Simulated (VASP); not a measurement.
Set up this calculation in VASP 6.6.1, as the native input.

- Task: single point
- Functional: PBEsol
- Potentials or basis: VASP PAW PBE potentials, release 64 (Be, H)
- Cutoff: 520 eV
- k mesh: 4 × 4 × 3
- Occupations: fermi-dirac, width 0.15 eV
- Spin: no spin polarisation
- Dipole correction: no
- Further INCAR settings: LREAL = Auto; ALGO = Normal; EDIFF = 1e-06; NBANDS = 30

The structure of Be16H (a cell with a defect) lies in POSCAR:

```
Be16H
1.0
   -2.2900000000     -3.9663960000      0.0000000000
    3.4350000000     -1.9831980000      0.0000000000
    0.0000000000      0.0000000000      7.1768600000
Be H
16 1
Direct
    0.7524486260      0.4963552703      0.0052230363
    0.5013260517      0.3282825789      0.2492967677
    0.7552309036      0.4936235136      0.4878441268
    0.4774200798      0.3061705918      0.7542798661
    0.5020809325     -0.0069175152      0.0008290534
    0.2520027311      0.8276699430      0.2481146351
    0.4976689571     -0.0021193853      0.4963375348
    0.2473657513      0.8206918691      0.7494099091
    0.2504798661      0.4950139427      0.0003201957
    0.0049253154      0.3269341986      0.2466998102
    0.2461000893      0.4958655617      0.4955991896
    0.0095702141      0.3311422970      0.7483739407
    0.0035760006     -0.0017909632     -0.0010035029
    0.7537590509      0.8320122930      0.2494068437
    0.0041150524     -0.0003186405      0.4977678260
    0.7576363739      0.8656443366      0.7537774180
    0.6981615794      0.5330570645      0.6880206664
```

The input as run:

INCAR

```
PREC = Accurate ; ENCUT = 520
EDIFF = 1E-6 ; ISMEAR = -1
SIGMA = 0.15 ; LREAL = Auto
LASPH = T ; NELM = 100
ALGO = Normal ; ISIF = 2
LWAVE = F ; LCHARG = F
GGA = PS ; NBANDS = 30
```

KPOINTS

```
Automatic mesh
0
Gamma
  4 4 3
```

Potentials or basis: VASP PAW PBE potentials, release 64 (Be, H).

Command:

```sh
$ cat potpaw_PBE.64/Be/POTCAR potpaw_PBE.64/H/POTCAR > POTCAR
$ mpirun -np 1 vasp_std > vasp.out
```

It gave:

```yaml
Pressure: 0.3 GPa
Largest_force: 0.727 eV/Å
Band_gap_on_the_k_mesh: zero (an odd number of electrons rules out a gap without spin polarisation)
```

Caveat: the k points lie up to 0.40 Å⁻¹ apart, too coarse for converged energies and pressures of a metal; the PAW data sets were made with another functional, which shifts forces and pressure a little.

It took 110 s on 1 thread of Intel(R) Xeon(R) 6975P-C (Granite Rapids), with other jobs on the host, peak memory 0.25 GiB.
